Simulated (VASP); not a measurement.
# AlAs (F-43m) in VASP: further runs

Aim: see how the results for AlAs move with the level of theory and the settings. Levels: LDA, PBE. Tasks: single point.

Everything below comes from runs of VASP 6.6.1. Logs are shortened: lines on timing, memory, paths and dates and some standing lists are left out, and cuts for length are marked.

### Step 1. The cell of the first run

It takes space group F-43m (No. 216, cubic). Conventional cell: a = 5.678 Å, b = 5.678 Å, c = 5.678 Å, α = 90.00°, β = 90.00°, γ = 90.00°. Within 3.2 Å of Al (site symmetry -43m) lie 4 As at 2.46 Å. As (site symmetry -43m) has 4 Al at 2.46 Å within 3.2 Å.

### Step 2. Single point, LDA

Input file INCAR:

```
SYSTEM = AlAs
PREC     = Accurate       ! precision mode
ENCUT    = 500            ! plane-wave cutoff, eV
EDIFF    = 1E-6           ! SCF threshold, eV
ISMEAR   = 0              ! smearing method
SIGMA    = 0.01           ! smearing width, eV
LREAL    = .FALSE.        ! projectors in reciprocal space
LASPH    = .TRUE.         ! aspherical terms in the spheres
NELM     = 120            ! most SCF steps
ALGO     = Normal         ! electronic algorithm
ISIF     = 2              ! what is computed and relaxed
LWAVE    = .FALSE.        ! write WAVECAR
LCHARG   = .TRUE.         ! write CHGCAR
LELF     = .TRUE.         ! ELF
LVHAR    = .TRUE.       
NBANDS   = 11             ! bands
GGA_COMPAT= .FALSE.
```

Input file KPOINTS:

```
regular mesh
0
G
  2 2 2
  0 0 0
```

Input file POSCAR:

```
AlAs
1.0
    0.0000000000      2.8389246373      2.8389246373
    2.8389246373      0.0000000000      2.8389246373
    2.8389246373      2.8389246373      0.0000000000
Al As
1 1
Direct
    0.0000000000      0.0000000000      0.0000000000
    0.2500000000      0.2500000000      0.2500000000
```

Potentials or basis: VASP PAW LDA potentials, release 64 (Al, As).

On the command line:

```sh
$ cat potpaw_LDA.64/Al/POTCAR potpaw_LDA.64/As/POTCAR > POTCAR
$ mpirun -np 1 vasp_std > vasp.out
```

OUTCAR:

```text
SYSTEM = AlAs
   PREC = Accurate
   ENCUT = 500
   EDIFF = 1E-6
   ISMEAR = 0
   LREAL = .FALSE.
   LASPH = .TRUE.
   NELM = 120
   ISIF = 2

 ion  position               nearest neighbor table
   1  0.000  0.000  0.000-   2 2.46   2 2.46   2 2.46   2 2.46
   2  0.250  0.250  0.250-   1 2.46   1 2.46   1 2.46   1 2.46

  LATTYP: Found a face centered cubic cell.
 ALAT       =     5.6778492746

  Lattice vectors:

 A1 = (   0.0000000000,   2.8389246373,   2.8389246373)
 A2 = (   2.8389246373,   0.0000000000,   2.8389246373)
 A3 = (   2.8389246373,   2.8389246373,   0.0000000000)

Analysis of symmetry for initial positions (statically):
=====================================================================
 Subroutine PRICEL returns:
 Original cell was already a primitive cell.

 Routine SETGRP: Setting up the symmetry group for a
 face centered cubic supercell.

 Subroutine GETGRP returns: Found 24 space group operations
 (whereof 24 operations were pure point group operations)
 out of a pool of 48 trial point group operations.

The static configuration has the point symmetry T_d .

Analysis of symmetry for dynamics (positions and initial velocities):
=====================================================================
 Subroutine PRICEL returns:
 Original cell was already a primitive cell.

 Routine SETGRP: Setting up the symmetry group for a
 face centered cubic supercell.

 Subroutine GETGRP returns: Found 24 space group operations
 (whereof 24 operations were pure point group operations)
 out of a pool of 48 trial point group operations.

The dynamic configuration has the point symmetry T_d .

 Subroutine INISYM returns: Found 24 space group operations
 (whereof 24 operations are pure point group operations),
 and found     1 'primitive' translations

----------------------------------------------------------------------------------------

                                     Primitive cell

  volume of cell :      45.7606

  direct lattice vectors                    reciprocal lattice vectors
     0.000000000  2.838924637  2.838924637    -0.176123027  0.176123027  0.176123027
     2.838924637  0.000000000  2.838924637     0.176123027 -0.176123027  0.176123027
     2.838924637  2.838924637  0.000000000     0.176123027  0.176123027 -0.176123027

  length of vectors
     4.014845725  4.014845725  4.014845725     0.305054031  0.305054031  0.305054031

  position of ions in fractional coordinates (direct lattice)
     0.000000000  0.000000000  0.000000000
     0.250000000  0.250000000  0.250000000

  ion indices of the primitive-cell ions
   primitive index   ion index
                 1           1
[... 62 lines left out ...]
   NELECT =       8.0000    total number of electrons
   NUPDOWN=      -1.0000    fix difference up-down
   EMIN   =  10.00;   EMAX   =-10.00  energy-range for DOS
   EFERMI =   0.00;   METHOD = LEGACY
   ISMEAR =     0;   SIGMA  =   0.01  broadening in eV -4-tet -1-fermi 0-gaus
   EFERMI_NEDOS =   21; number of points for ismear=-14 and -15
   IALGO  =     38    algorithm
   IMIX   =      4    mixing-type and parameters
     AMIX     =   0.40;   BMIX     =  1.00
     AMIX_MAG =   1.60;   BMIX_MAG =  1.00
  volume/ion in A,a.u.               =      22.88       154.40
  Fermi-wavevector in a.u.,A,eV,Ry     =   0.915393  1.729842 11.400927  0.837945
  Thomas-Fermi vector in A             =   2.040129
   LORBIT       =      0    0 simple, 1 ext, 2 COOP (PROOUT), +10 PAW based schemes
   GGA     = CA    functional components
   LHFCALC =     F    Hartree Fock is set to
   AEXX    =    0.0000 exact exchange contribution
   IVDW    =     0    specifies the selected vdW correction
   LEPSILON=     F    determine dielectric tensor
   LRPA    =     F    only Hartree local field effects (RPA)
 non-spin polarized calculation
 Gauss-broadening in eV      SIGMA  =   0.01
  energy-cutoff  :      500.00
  volume of cell :       45.76
 maximum number of plane-waves:      1211
 NGX is ok and might be reduce to    30
   NGX = 15   NGY = 15   NGZ = 15

 number of electron       7.9999999 magnetization

 Free energy of the ion-electron system (eV)
  ---------------------------------------------------
  ext. energy  EPLUGINS =         0.00000000
  ---------------------------------------------------
  free energy    TOTEN  =        -8.46833098 eV

  energy without entropy =       -8.46833098  energy(sigma->0) =       -8.46833098

 E-fermi :   4.1365     XC(G=0):  -9.1363

 val. band max:        4.0548331889   @ k =   0.0000   0.0000   0.0000
 cond. band min:       5.1093457248   @ k =   0.5000   0.5000   0.0000
 fundamental gap:      1.0545125359
 Fermi energy:         4.1365288015

 k-point     1 :       0.0000    0.0000    0.0000
  band No.  band energies     occupation
      1      -7.8126      2.00000
      2       4.0548      2.00000
      3       4.0548      2.00000
      4       4.0548      2.00000
      5       5.7476      0.00000
      6       8.0190      0.00000
      7       8.0190      0.00000
      8       8.0190      0.00000
      9      12.3383      0.00000
     10      12.8390      0.00000
     11      12.8390      0.00000
[... 15 lines left out ...]
 k-point     3 :       0.5000    0.5000    0.0000
  band No.  band energies     occupation
      1      -5.7714      2.00000
      2      -1.5450      2.00000
      3       1.7994      2.00000
      4       1.7994      2.00000
      5       5.1093      0.00000
      6       6.0068      0.00000
      7      14.0065      0.00000
      8      14.0065      0.00000
      9      15.4984      0.00000
     10      16.3963      0.00000
     11      16.3963      0.00000

------------------------ aborting loop because EDIFF is reached ----------------------------------------

  FORCE on cell =-STRESS in cart. coord.  units (eV):
  Direction    XX          YY          ZZ          XY          YZ          ZX
  --------------------------------------------------------------------------------------
  -------------------------------------------------------------------------------------
  Total        0.9755334      0.9755334      0.9755334      0.0000000     -0.0000000      0.0000000
  in kB       34.1555386     34.1555386     34.1555386      0.0000000     -0.0000000      0.0000000
  external PRESSURE =      34.1555386 kB  Pullay stress =       0.0000000 kB

 VOLUME and BASIS-vectors are now :
 -----------------------------------------------------------------------------
  energy-cutoff  :      500.00
  volume of cell :       45.76
      direct lattice vectors                 reciprocal lattice vectors
     0.000000000  2.838924637  2.838924637    -0.176123027  0.176123027  0.176123027
     2.838924637  0.000000000  2.838924637     0.176123027 -0.176123027  0.176123027
     2.838924637  2.838924637  0.000000000     0.176123027  0.176123027 -0.176123027

 POSITION                                       TOTAL-FORCE (eV/Angst)
 -----------------------------------------------------------------------------------
      0.00000      0.00000      0.00000         0.000000      0.000000      0.000000
      1.41946      1.41946      1.41946        -0.000000     -0.000000     -0.000000
 -----------------------------------------------------------------------------------
    total drift:                               -0.000000     -0.000000     -0.000000

  FREE ENERGIE OF THE ION-ELECTRON SYSTEM (eV)
  ---------------------------------------------------
  free  energy   TOTEN  =        -8.4683309757 eV

  energy  without entropy=       -8.4683309757  energy(sigma->0) =       -8.46833098
```

Wall time 3.7 s (1 thread of Intel Xeon 6975P-C (Granite Rapids), shared host); peak memory 0.13 GiB.

What came out:

```
Free energy            : -8.4683 eV
Pressure               : 3.4 GPa
Band gap on the k mesh : 1.05 eV (least direct gap 1.69 eV)
```

Caveat: the k points lie up to 0.96 Å⁻¹ apart.

### Step 3. Single point, LDA

Input file INCAR:

```
PREC = Accurate ; ENCUT = 500
EDIFF = 1E-6 ; ISMEAR = 0
SIGMA = 0.01 ; LREAL = False
LASPH = True ; NELM = 120
ALGO = Normal ; ISIF = 2
LWAVE = False ; LCHARG = False
NBANDS = 11 ; GGA_COMPAT = False
```

Input file KPOINTS:

```
regular mesh
0
Gamma
  2 2 2
```

POSCAR is that of step 2.

Potentials or basis: VASP PAW LDA potentials, release 64 (Al, As).

On the command line:

```sh
$ cat potpaw_LDA.64/Al/POTCAR potpaw_LDA.64/As/POTCAR > POTCAR
$ mpirun -np 1 vasp_std > vasp.out
```

OUTCAR:

```text
PREC = Accurate
   ENCUT = 500
   EDIFF = 1E-6
   ISMEAR = 0
   LREAL = False
   LASPH = True
   NELM = 120
   ISIF = 2

 ion  position               nearest neighbor table
   1  0.000  0.000  0.000-   2 2.46   2 2.46   2 2.46   2 2.46
   2  0.250  0.250  0.250-   1 2.46   1 2.46   1 2.46   1 2.46

  LATTYP: Found a face centered cubic cell.
 ALAT       =     5.6778492746

  Lattice vectors:

 A1 = (   0.0000000000,   2.8389246373,   2.8389246373)
 A2 = (   2.8389246373,   0.0000000000,   2.8389246373)
[... 205 lines left out ...]

  FORCE on cell =-STRESS in cart. coord.  units (eV):
  Direction    XX          YY          ZZ          XY          YZ          ZX
  --------------------------------------------------------------------------------------
  -------------------------------------------------------------------------------------
  Total        0.9755334      0.9755334      0.9755334      0.0000000     -0.0000000      0.0000000
  in kB       34.1555386     34.1555386     34.1555386      0.0000000     -0.0000000      0.0000000
  external PRESSURE =      34.1555386 kB  Pullay stress =       0.0000000 kB

 VOLUME and BASIS-vectors are now :
 -----------------------------------------------------------------------------
  energy-cutoff  :      500.00
  volume of cell :       45.76
      direct lattice vectors                 reciprocal lattice vectors
     0.000000000  2.838924637  2.838924637    -0.176123027  0.176123027  0.176123027
     2.838924637  0.000000000  2.838924637     0.176123027 -0.176123027  0.176123027
     2.838924637  2.838924637  0.000000000     0.176123027  0.176123027 -0.176123027

 POSITION                                       TOTAL-FORCE (eV/Angst)
 -----------------------------------------------------------------------------------
      0.00000      0.00000      0.00000         0.000000      0.000000      0.000000
      1.41946      1.41946      1.41946        -0.000000     -0.000000     -0.000000
 -----------------------------------------------------------------------------------
    total drift:                               -0.000000     -0.000000     -0.000000

  FREE ENERGIE OF THE ION-ELECTRON SYSTEM (eV)
  ---------------------------------------------------
  free  energy   TOTEN  =        -8.4683309757 eV

  energy  without entropy=       -8.4683309757  energy(sigma->0) =       -8.46833098
```

Wall time 3.5 s (1 thread of Intel Xeon 6975P-C (Granite Rapids), shared host); peak memory 0.14 GiB.

Results:

| Property | Result |
| --- | --- |
| Free energy | -8.4683 eV |
| Pressure | 3.4 GPa |
| Band gap on the k mesh | 1.05 eV (least direct gap 1.69 eV) |

Levels at points of the mesh, in eV from the valence-band top:
```
           k point  band 2  band 3  band 4  band 5  band 6  band 7
(0.00, 0.00, 0.00)    0.00    0.00    0.00    1.69    3.96    3.96
(0.50, 0.00, 0.00)   -5.74   -0.86   -0.86    1.78    4.36    4.36
(0.50, 0.50, 0.00)   -5.60   -2.26   -2.26    1.05    1.95    9.95
```

Caveat: the k points lie up to 0.96 Å⁻¹ apart. A k mesh can miss the band edges.

### Step 4. Single point, PBE

Input file INCAR:

```
  ALGO = Normal
  EDIFF = 1E-6
  ENCUT = 500
  GGA = PE
  GGA_COMPAT = F
  ISIF = 2
  ISMEAR = 0
  LASPH = T
  LCHARG = F
  LREAL = F
  LWAVE = F
  NBANDS = 11
  NELM = 120
  PREC = Accurate
  SIGMA = 0.01
```

Input file KPOINTS:

```
k-points
0
Gamma
  4 4 4
```

POSCAR is that of step 3.

Potentials or basis: VASP PAW PBE potentials, release 64 (Al, As).

On the command line:

```sh
$ cat potpaw_PBE.64/Al/POTCAR potpaw_PBE.64/As/POTCAR > POTCAR
$ mpirun -np 1 vasp_std > vasp.out
```

OUTCAR:

```text
EDIFF = 1E-6
   ENCUT = 500
   GGA = PE
   ISIF = 2
   ISMEAR = 0
   LASPH = T
   LREAL = F
   NELM = 120
   PREC = Accurate

 ion  position               nearest neighbor table
   1  0.000  0.000  0.000-   2 2.46   2 2.46   2 2.46   2 2.46
   2  0.250  0.250  0.250-   1 2.46   1 2.46   1 2.46   1 2.46

  LATTYP: Found a face centered cubic cell.
 ALAT       =     5.6778492746

  Lattice vectors:

 A1 = (   0.0000000000,   2.8389246373,   2.8389246373)
[... 280 lines left out ...]
------------------------ aborting loop because EDIFF is reached ----------------------------------------

  FORCE on cell =-STRESS in cart. coord.  units (eV):
  Direction    XX          YY          ZZ          XY          YZ          ZX
  --------------------------------------------------------------------------------------
  -------------------------------------------------------------------------------------
  Total        0.6729390      0.6729390      0.6729390      0.0000000      0.0000000      0.0000000
  in kB       23.5610545     23.5610545     23.5610545      0.0000000      0.0000000      0.0000000
  external PRESSURE =      23.5610545 kB  Pullay stress =       0.0000000 kB

 VOLUME and BASIS-vectors are now :
 -----------------------------------------------------------------------------
  energy-cutoff  :      500.00
  volume of cell :       45.76
      direct lattice vectors                 reciprocal lattice vectors
     0.000000000  2.838924637  2.838924637    -0.176123027  0.176123027  0.176123027
     2.838924637  0.000000000  2.838924637     0.176123027 -0.176123027  0.176123027
     2.838924637  2.838924637  0.000000000     0.176123027  0.176123027 -0.176123027

 POSITION                                       TOTAL-FORCE (eV/Angst)
 -----------------------------------------------------------------------------------
      0.00000      0.00000      0.00000        -0.000000     -0.000000     -0.000000
      1.41946      1.41946      1.41946         0.000000      0.000000      0.000000
 -----------------------------------------------------------------------------------
    total drift:                               -0.000000     -0.000000     -0.000000

  FREE ENERGIE OF THE ION-ELECTRON SYSTEM (eV)
  ---------------------------------------------------
  free  energy   TOTEN  =        -9.2646870630 eV

  energy  without entropy=       -9.2646870630  energy(sigma->0) =       -9.26468706
```

OSZICAR:

```text
N       E                     dE             d eps       ncg     rms          rms(c)
DAV:   1     0.129322496758E+02    0.12932E+02   -0.28759E+03   176   0.529E+02
DAV:   2    -0.858741275068E+01   -0.21520E+02   -0.20173E+02   238   0.858E+01
DAV:   3    -0.950196604867E+01   -0.91455E+00   -0.91265E+00   239   0.175E+01
DAV:   4    -0.950922775727E+01   -0.72617E-02   -0.72606E-02   206   0.182E+00
DAV:   5    -0.950937365135E+01   -0.14589E-03   -0.14589E-03   211   0.255E-01    0.326E+00
DAV:   6    -0.929964138567E+01    0.20973E+00   -0.36247E-01   194   0.220E+00    0.189E+00
DAV:   7    -0.926327681183E+01    0.36365E-01   -0.18689E-01   191   0.172E+00    0.707E-01
DAV:   8    -0.926438044347E+01   -0.11036E-02   -0.12946E-02   185   0.539E-01    0.117E-01
DAV:   9    -0.926450925014E+01   -0.12881E-03   -0.44581E-04   217   0.119E-01    0.676E-02
DAV:  10    -0.926468100855E+01   -0.17176E-03   -0.22426E-04   188   0.787E-02    0.758E-03
DAV:  11    -0.926468698538E+01   -0.59768E-05   -0.24139E-05   214   0.220E-02    0.574E-03
DAV:  12    -0.926468706300E+01   -0.77629E-07   -0.22617E-06   188   0.743E-03
   1 F= -.92646871E+01 E0= -.92646871E+01  d E =-.437796E-32
```

stdout:

```text
POSCAR found type information on POSCAR AlAs
 POSCAR found :  2 types and       2 ions
 scaLAPACK will be used
 LDA part: xc-table for (Slater+PW92), standard interpolation
 POSCAR, INCAR and KPOINTS ok, starting setup
 FFT: planning ... GRIDC
 FFT: planning ... GRID_SOFT
 FFT: planning ... GRID
 WAVECAR not read
 entering main loop
```

It took 6 s on 1 thread of Intel Xeon 6975P-C (Granite Rapids), shared host; peak memory 0.15 GiB.

What came out:

| Property | Result |
| --- | --- |
| Free energy | -9.2647 eV |
| Pressure | 2.4 GPa |
| Band gap on the k mesh | 1.43 eV (least direct gap 1.98 eV) |

Caveat: the k points lie up to 0.48 Å⁻¹ apart.
